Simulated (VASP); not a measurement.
A run of VASP 6.6.1 is set up as follows.

The input INCAR:

```
SYSTEM = ZnF2
PREC = Accurate ; ENCUT = 600
EDIFF = 1E-6 ; ISMEAR = 0
SIGMA = 0.01 ; LREAL = .False.
LASPH = .True. ; NELM = 120
ALGO = Normal ; ISIF = 2
LWAVE = .False. ; LCHARG = .False.
GGA = PE ; NBANDS = 20
GGA_COMPAT = .False.
```

The input KPOINTS:

```
regular mesh
0
Gamma
  8 8 8
  0 0 0
```

Contents of POSCAR:

```
ZnF2
1.0
    0.0000000000      2.3444888870      2.3444888870
    2.3444888870      0.0000000000      2.3444888870
    2.3444888870      2.3444888870      0.0000000000
Zn F
1 2
Direct
    0.0000000000      0.0000000000      0.0000000000
    0.2500000000      0.2500000000      0.2500000000
    0.7500000000      0.7500000000      0.7500000000
```

Potentials or basis: VASP PAW PBE potentials, release 64 (Zn, F).

Run with:

```sh
$ cat potpaw_PBE.64/Zn/POTCAR potpaw_PBE.64/F/POTCAR > POTCAR
$ mpirun -np 1 vasp_std > vasp.out
```

Q: What does it give for the pressure?

A: 49.1 GPa.

Q: Estimate the band gap on the k mesh.

A: 4.45 eV (least direct gap 4.89 eV).

Caveat: the cell stands under pressure. A k mesh can miss the band edges.

Run time: the PBE single point behind this (3 atoms in its input) took 26 s of wall time on one MPI rank of Intel Xeon Platinum 8259CL (Skylake/Cascade Lake). The host was shared with other jobs.
